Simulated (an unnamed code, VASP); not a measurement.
One calculation of Ru, two programs

```
Ru
1.0
     2.72132    0.00000    0.00000
    -1.36066    2.35673    0.00000
     0.00000    0.00000    4.29437
Ru
2
Direct
  0.33333 0.66667 0.25000
  0.66667 0.33333 0.75000
```

Alike in both runs: functional PBE; k mesh 18 × 18 × 12; occupations gaussian, width 0.2 eV; no spin polarisation.

The unnamed code relaxed the structure, and its values are those at the end. VASP's run is a single point on that final structure, the one shown.

|  | VASP | unnamed code |
| --- | --- | --- |
| version | VASP 6.6.1 | unnamed code |
| potentials or method | VASP PAW PBE potentials, release 64 (Ru_pv) | scalar-relativistic, plane waves, PAW |
| plane-wave cutoff (eV) | 500 | 420 |
| valence electrons in the cell | 28 | 32 |

VASP gave:

| Item | Value |
| --- | --- |
| gap on the k mesh at the Fermi level (eV) | none |
| pressure (GPa) | -0.1 |

**Question.** Estimate the unnamed code's values.

**Answer.** gap on the k mesh at the Fermi level (eV): none; pressure (GPa): 0.0.

A gap of «none» marks a metal or a gap that the smearing closes. VASP's potentials hold 28 valence electrons a cell and the unnamed code's 32, so a difference there can come from the potentials and not from the codes.

How long it took:

- unnamed code: 5.5 s of wall time on 8 threads of an Arm Neoverse V2, started by `dft run input.yaml --threads 8 --pin off --max-ram 20480MiB --backend cpu --events-out ev --progress --plain --runs-dir out`.

Each time is that of a single run on a host shared with other jobs, which can slow it. The unnamed code's time covers its whole relaxation, of 5 steps. The unnamed code was a development build. These times show the scale of the cost.
